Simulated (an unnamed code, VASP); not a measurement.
Cu: VASP beside the unnamed code

Contents of POSCAR:

```
Cu
1.0
   -1.4755302431      1.4755302431      1.3795566845
    1.4755302431     -1.4755302431      1.3795566845
    1.4755302431      1.4755302431     -1.3795566845
Cu
1
Direct
    0.0000000000      0.0000000000      0.0000000000
```

File INCAR.step1:

```
PREC = Accurate
ENCUT = 520
ISMEAR = 0
SIGMA = 0.1
LREAL = False
LASPH = True
NELM = 100
NBANDS = 12
GGA = PE
ALGO = Normal
EDIFF = 1E-4
LWAVE = True
LCHARG = False
```

INCAR.step2

```
PREC = Accurate
ENCUT = 520
EDIFF = 1E-7
ISMEAR = 0
SIGMA = 0.1
LREAL = False
LASPH = True
NELM = 100
ALGO = Normal
ISIF = 2
LWAVE = False
LCHARG = False
METAGGA = R2SCAN
LMIXTAU = True
NBANDS = 12
ISTART = 1
```

Contents of KPOINTS:

```
regular mesh
0
Gamma
  20 20 20
```

Input for the unnamed code:

```yaml
crystal:
  lattice:
    - [-1.4755302431, 1.4755302431, 1.3795566845]
    - [1.4755302431, -1.4755302431, 1.3795566845]
    - [1.4755302431, 1.4755302431, -1.3795566845]
  atoms:
    - { symbol: Cu, position: [0.0, 0.0, 0.0] }
basis:
  ecutwfc: 500
kpoints:
  mp_grid: { grid: [20, 20, 20] }
  band_path:
    path:
      - [[0.0, 0.0, 0.0], [0.0, 0.0, 0.5], [-0.5, 0.5, 0.5], [0.0, 0.0, 0.0], [0.46853594, 0.46853594, -0.46853594]]
      - [[-0.46853594, 0.53146406, 0.46853594], [-0.5, 0.5, 0.5]]
      - [[0.0, 0.0, 0.5], [0.25, 0.25, 0.25], [0.0, 0.5, 0.0], [0.0, 0.0, 0.0]]
    npoints: 14
hamiltonian:
  xc: r2scan
scf:
  occupations: { method: gaussian, width: 0.1 }
  n_extra_bands: 6
output:
  forces: true
  stress: true
  eigenvalues: true
  populations: true
  dos: { projected: true, de: 0.02, nscf_kmesh: { grid: [30, 30, 30] } }
  bader: true
  write_density: true
  write_potential: true
  elf: true
  volumetric_format: npy
```

Alike in both runs: task single point; functional r2SCAN; k mesh 20 × 20 × 20; occupations gaussian, width 0.1 eV; no spin polarisation.

|  | VASP | unnamed code |
| --- | --- | --- |
| version | VASP 6.6.1 | unnamed code |
| potentials or method | VASP PAW PBE potentials, release 64 (Cu) | scalar-relativistic, plane waves, PAW |
| plane-wave cutoff (eV) | 520 | 500 |
| valence electrons in the cell | 11 | 19 |

|  | VASP | unnamed code | unnamed code less VASP |
| --- | --- | --- | --- |
| gap on the k mesh at the Fermi level (eV) | none | none | - |
| pressure (GPa) | -5.8 | -6.5 | -0.67 |

VASP's potentials were made for PBE, not for r2SCAN. A gap of «none» marks a metal or a gap that the smearing closes. With one functional, cell and mesh, what is left measures potentials, basis and numerics. VASP's potentials hold 11 valence electrons a cell and the unnamed code's 19, so a difference there can come from the potentials and not from the codes.

Time and hardware:

- unnamed code: 48 s of wall time on 1 thread of an Intel Xeon Platinum 8259CL (Skylake/Cascade Lake), started by `dft run input.yaml --threads 1 --pin off --max-ram 2560MiB --backend cpu --events-out ev --progress --plain --runs-dir out`.

Each time is that of a single run on a host shared with other jobs, which can slow it. A time includes anything else that the run computed. The unnamed code was a development build.
